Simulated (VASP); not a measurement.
A run of VASP 6.6.1 is set up as follows.

INCAR

```
  PREC = Accurate
  ENCUT = 600
  EDIFF = 1E-6
  ISMEAR = 0
  SIGMA = 0.1
  LREAL = F
  LASPH = T
  NELM = 60
  ALGO = Normal
  ISIF = 3
  LWAVE = F
  LCHARG = F
  GGA = PE
  IBRION = 2
  NSW = 100
  EDIFFG = -0.01
```

The input KPOINTS:

```
Automatic mesh
0
Gamma
  14 14 14
```

File POSCAR:

```
ZrC4
1.0
   -2.6824966116      2.6824966116      1.7235470120
    2.6824966116     -2.6824966116      1.7235470120
    2.6824966116      2.6824966116     -1.7235470120
Zr C
1 4
Direct
    0.0000000000      0.0000000000      0.0000000000
    0.5765136990      0.1101975452      0.6867112442
    0.8898024548      0.5765136990      0.4663161538
    0.4234863010      0.8898024548      0.3132887558
    0.1101975452      0.4234863010      0.5336838462
```

Potentials or basis: VASP PAW PBE potentials, release 64 (Zr_sv, C).

Launch:

```bash
$ cat potpaw_PBE.64/Zr_sv/POTCAR potpaw_PBE.64/C/POTCAR > POTCAR
$ mpirun -np 1 vasp_std > vasp.out
```

(1) Predict the relaxed volume.

(2) Estimate the band gap on the k mesh.

Answers

(1) 9.79 Å³/atom.

(2) zero (bands 14 and 15 overlap by 2.12 eV).

The PBE cell relaxation behind this (5 atoms in its input) took 25 min of wall time on one MPI rank of Intel Xeon 6975P-C. The host was shared with other jobs, which can slow a run.
